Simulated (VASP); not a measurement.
# AlCu3 (P2/m) in VASP: single point with PBEsol

Aim: the single point of AlCu3 with PBEsol.

Everything below comes from runs of VASP 6.6.1. Logs are shortened: lines on timing, memory, paths and dates and some standing lists are left out, and cuts for length are marked.

## Step 1: The cell of the first run

The structure is monoclinic, space group P2/m (No. 10). Conventional cell: a = 3.632 Å, b = 3.632 Å, c = 3.658 Å, α = 90.00°, β = 96.84°, γ = 90.00°. Within 3.2 Å of Al (site symmetry 2/m) lie 12 Cu at 2.42 to 2.73 Å. Cu (site symmetry 2/m) has 8 Cu at 2.42 to 2.73 Å and 4 Al at 2.57 Å within 3.2 Å. Cu (site symmetry 2/m) has 4 Al at 2.42 to 2.73 Å and 8 Cu at 2.57 to 2.58 Å within 3.2 Å. Cu (site symmetry 2/m) has 8 Cu at 2.42 to 2.73 Å and 4 Al at 2.58 Å within 3.2 Å.

## Step 2: Single point, PBEsol (shear of c along a, cell held: +12.0 %)

The input, INCAR:

```
ALGO = Fast ; EDIFF = 1E-7
ENCUT = 520 ; GGA = PS
ISIF = 2 ; ISMEAR = 0
LASPH = T ; LCHARG = F
LREAL = F ; LWAVE = F
NBANDS = 26 ; NELM = 60
PREC = Accurate ; SIGMA = 0.1
```

The input, KPOINTS:

```
k-points
0
Gamma
  14 14 14
```

The input, POSCAR:

```
AlCu3
1.0
    3.6318704122      0.0000000000      0.0000000000
    0.0000000000      3.6318704122      0.0000000000
    0.4358244495      0.0000000000      3.6318704122
Al Cu
1 3
Direct
    0.0000000000      0.0000000000      0.0000000000
    0.5000000000      0.5000000000      0.0000000000
    0.5000000000      0.0000000000      0.5000000000
    0.0000000000      0.5000000000      0.5000000000
```

Potentials or basis: VASP PAW PBE potentials, release 64 (Al, Cu).

On the command line:

```bash
$ cat potpaw_PBE.64/Al/POTCAR potpaw_PBE.64/Cu/POTCAR > POTCAR
$ mpirun -np 1 vasp_std > vasp.out
```

OUTCAR:

```text
EDIFF = 1E-7
   ENCUT = 520
   GGA = PS
   ISIF = 2
   ISMEAR = 0
   LASPH = T
   LREAL = F
   NELM = 60
   PREC = Accurate

 ion  position               nearest neighbor table
   1  0.000  0.000  0.000-   3 2.42   3 2.42   2 2.57   2 2.57   2 2.57   2 2.57   4 2.58   4 2.58
                             4 2.58   4 2.58   3 2.73   3 2.73
   2  0.500  0.500  0.000-   4 2.42   4 2.42   1 2.57   1 2.57   1 2.57   1 2.57   3 2.58   3 2.58
                             3 2.58   3 2.58   4 2.73   4 2.73
   3  0.500  0.000  0.500-   1 2.42   1 2.42   4 2.57   4 2.57   4 2.57   4 2.57   2 2.58   2 2.58
                             2 2.58   2 2.58   1 2.73   1 2.73
   4  0.000  0.500  0.500-   2 2.42   2 2.42   3 2.57   3 2.57   3 2.57   3 2.57   1 2.58   1 2.58
                             1 2.58   1 2.58   2 2.73   2 2.73

  LATTYP: Found a simple monoclinic cell.
 ALAT       =     3.6318704122
 B/A-ratio  =     1.0000000000
 C/A-ratio  =     1.0071742650
 COS(beta)  =    -0.1191452206

  Lattice vectors:

 A1 = (   3.6318704122,   0.0000000000,   0.0000000000)
 A2 = (   0.0000000000,  -3.6318704122,   0.0000000000)
 A3 = (  -0.4358244495,   0.0000000000,  -3.6318704122)

Analysis of symmetry for initial positions (statically):
=====================================================================
 Subroutine PRICEL returns:
 Original cell was already a primitive cell.

 Routine SETGRP: Setting up the symmetry group for a
 simple monoclinic supercell.

 Subroutine GETGRP returns: Found  4 space group operations
 (whereof  4 operations were pure point group operations)
 out of a pool of  4 trial point group operations.

The static configuration has the point symmetry C_2h.

Analysis of symmetry for dynamics (positions and initial velocities):
=====================================================================
 Subroutine PRICEL returns:
 Original cell was already a primitive cell.

 Routine SETGRP: Setting up the symmetry group for a
 simple monoclinic supercell.

 Subroutine GETGRP returns: Found  4 space group operations
 (whereof  4 operations were pure point group operations)
 out of a pool of  4 trial point group operations.

The dynamic configuration has the point symmetry C_2h.

[... 92 lines left out ...]
 SYSTEM =  unknown system
   PREC   = accura    normal or accurate (medium, high low for compatibility)
   ISTART =      0    job   : 0-new  1-cont  2-samecut
   ICHARG =      2    charge: 1-file 2-atom 10-const
   ISPIN  =      1    spin polarized calculation?
   LNONCOLLINEAR =      F non collinear calculations
   LSORBIT =      F    spin-orbit coupling
   LASPH  =      T    aspherical Exc in radial PAW
   ENCUT  =  520.0 eV  38.22 Ry    6.18 a.u.   6.75  6.75  6.80*2*pi/ulx,y,z
   NELM   =     60;   NELMIN=  2; NELMDL= -5     # of ELM steps
   EDIFF  = 0.1E-06   stopping-criterion for ELM
   LREAL  =      F    real-space projection
   EDIFFG = 0.1E-05   stopping-criterion for IOM
   NSW    =      0    number of steps for IOM
   IBRION =     -1    ionic relax: 0-MD 1-quasi-New 2-CG
   NFREE  =      0    steps in history (QN), initial steepest desc. (CG)
   ISIF   =      2    stress and relaxation
   ISYM   =      2    0-nonsym 1-usesym 2-fastsym
   POTIM  = 0.5000    time-step for ionic-motion
   TEBEG  =    0.0;   TEEND  =   0.0 temperature during run
   PSTRESS=    0.0 pullay stress
   NELECT =      36.0000    total number of electrons
   NUPDOWN=      -1.0000    fix difference up-down
   EMIN   =  10.00;   EMAX   =-10.00  energy-range for DOS
   EFERMI =   0.00;   METHOD = LEGACY
   ISMEAR =     0;   SIGMA  =   0.10  broadening in eV -4-tet -1-fermi 0-gaus
   EFERMI_NEDOS =   21; number of points for ismear=-14 and -15
   IALGO  =     68    algorithm
   IMIX   =      4    mixing-type and parameters
     AMIX     =   0.40;   BMIX     =  1.00
     AMIX_MAG =   1.60;   BMIX_MAG =  1.00
  volume/ion in A,a.u.               =      11.98        80.82
  Fermi-wavevector in a.u.,A,eV,Ry     =   1.488374  2.812618 30.140391  2.215256
  Thomas-Fermi vector in A             =   2.601416
   LORBIT       =      0    0 simple, 1 ext, 2 COOP (PROOUT), +10 PAW based schemes
   GGA     = PS    functional components
   LHFCALC =     F    Hartree Fock is set to
   AEXX    =    0.0000 exact exchange contribution
   IVDW    =     0    specifies the selected vdW correction
   LEPSILON=     F    determine dielectric tensor
   LRPA    =     F    only Hartree local field effects (RPA)
 non-spin polarized calculation
 RMM-DIIS sequential band-by-band and
 Gauss-broadening in eV      SIGMA  =   0.10
  energy-cutoff  :      520.00
  volume of cell :       47.91
 maximum number of plane-waves:      1308
   NGX = 13   NGY = 13   NGZ = 13

 number of electron      35.9999968 magnetization

 Free energy of the ion-electron system (eV)
  ---------------------------------------------------
  ext. energy  EPLUGINS =         0.00000000
  ---------------------------------------------------
  free energy    TOTEN  =       -17.56423918 eV

  energy without entropy =      -17.55795264  energy(sigma->0) =      -17.56109591

 E-fermi :   8.6380     XC(G=0): -12.4959

 val. band max:        8.6374863570   @ k =   0.0000   0.2857   0.5000
 cond. band min:       8.6380586422   @ k =   0.1429   0.5000   0.2857
 fundamental gap:      0.0005722853
 Fermi energy:         8.6379961225

 k-point     1 :       0.0000    0.0000    0.0000
  band No.  band energies     occupation
      1      -2.0947      2.00000
      2       3.1654      2.00000
      3       3.7267      2.00000
      4       3.7665      2.00000
      5       3.9474      2.00000
      6       3.9784      2.00000
[... 685 lines left out ...]
     25      18.2224      0.00000
     26      19.3726      0.00000

 [... further k-points ...]
[... 5 lines left out ...]
  --------------------------------------------------------------------------------------
  -------------------------------------------------------------------------------------
  Total        0.7221731     -0.0089072      1.5285612      0.0000000      0.0000000     -3.5492156
  in kB       24.1524321     -0.2978918     51.1213588      0.0000000      0.0000000   -118.7003328
  external PRESSURE =      24.9919664 kB  Pullay stress =       0.0000000 kB

 VOLUME and BASIS-vectors are now :
 -----------------------------------------------------------------------------
  energy-cutoff  :      520.00
  volume of cell :       47.91
      direct lattice vectors                 reciprocal lattice vectors
     3.631870412  0.000000000  0.000000000     0.275340220  0.000000000 -0.033040826
     0.000000000  3.631870412  0.000000000     0.000000000  0.275340220  0.000000000
     0.435824449  0.000000000  3.631870412     0.000000000  0.000000000  0.275340220

 POSITION                                       TOTAL-FORCE (eV/Angst)
 -----------------------------------------------------------------------------------
      0.00000      0.00000      0.00000        -0.000000      0.000000      0.000000
      1.81594      1.81594      0.00000        -0.000000      0.000000      0.000000
      2.03385      0.00000      1.81594        -0.000000      0.000000      0.000000
      0.21791      1.81594      1.81594         0.000000      0.000000      0.000000
 -----------------------------------------------------------------------------------
    total drift:                                0.000000      0.000000      0.000000

  FREE ENERGIE OF THE ION-ELECTRON SYSTEM (eV)
  ---------------------------------------------------
  free  energy   TOTEN  =       -17.5642391769 eV

  energy  without entropy=      -17.5579526400  energy(sigma->0) =      -17.56109591
```

stdout:

```text
POSCAR found type information on POSCAR AlCu
 POSCAR found :  2 types and       4 ions
 scaLAPACK will be used
 -----------------------------------------------------------------------------
|                                                                             |
|                                                                             |
|     You enforced a specific xc type in the INCAR file but a different       |
|     I HOPE YOU KNOW WHAT YOU ARE DOING!                                     |
|                                                                             |
 -----------------------------------------------------------------------------

 LDA part: xc-table for (Slater+PW92), standard interpolation
 POSCAR, INCAR and KPOINTS ok, starting setup
 FFT: planning ... GRIDC
 FFT: planning ... GRID_SOFT
 FFT: planning ... GRID
 WAVECAR not read
 entering main loop
WARNING in EDDRMM: call to ZHEGV failed, returncode =   6  3     25
WARNING in EDDRMM: call to ZHEGV failed, returncode =   8  4     26
WARNING in EDDRMM: call to ZHEGV failed, returncode =   8  4     25
WARNING in EDDRMM: call to ZHEGV failed, returncode =   6  3     24
WARNING in EDDRMM: call to ZHEGV failed, returncode =   6  3     24
WARNING in EDDRMM: call to ZHEGV failed, returncode =   8  4     25
WARNING in EDDRMM: call to ZHEGV failed, returncode =   8  4     25
```

Wall time 10 min (1 thread of Intel Xeon 6975P-C (Granite Rapids), shared host); peak memory 0.81 GiB.

What came out:

- Free energy: -17.5642 eV
- Pressure: 2.5 GPa
- Band gap on the k mesh: zero (bands 18 and 19 overlap by 4.99 eV)

Stress tensor (GPa, compression positive):
```
  2.42   0.00 -11.87
  0.00  -0.03   0.00
-11.87   0.00   5.11
```

Levels at points of the mesh, in eV from the Fermi level:
```csv
k point,band 16,band 17,band 18,band 19,band 20,band 21
"(0.00, 0.00, 0.00)",-2.03,-0.41,-0.30,-0.08,4.39,4.52
"(0.50, 0.00, 0.00)",-2.54,-2.12,3.18,3.39,3.87,3.93
"(0.00, 0.50, 0.00)",-2.48,-2.08,3.32,3.62,4.30,4.37
"(0.50, 0.50, 0.00)",-2.82,-2.36,-1.23,-1.22,5.55,5.89
"(0.00, 0.00, 0.50)",-2.52,-2.10,3.28,3.45,3.80,3.91
"(0.50, 0.00, 0.50)",-2.69,-2.32,-1.67,-0.75,5.84,6.20
"(0.00, 0.50, 0.50)",-2.83,-2.37,-1.25,-1.25,5.65,5.98
"(0.50, 0.50, 0.50)",-2.43,-2.27,-2.14,-1.24,0.94,1.01
```

Caveat: the cell differs from its parent crystal (shear of c along a, cell held: +12.0 %); the stress differs along the axes, from -0 to 5 GPa; the PAW data sets were made with another functional, which shifts forces and pressure a little.
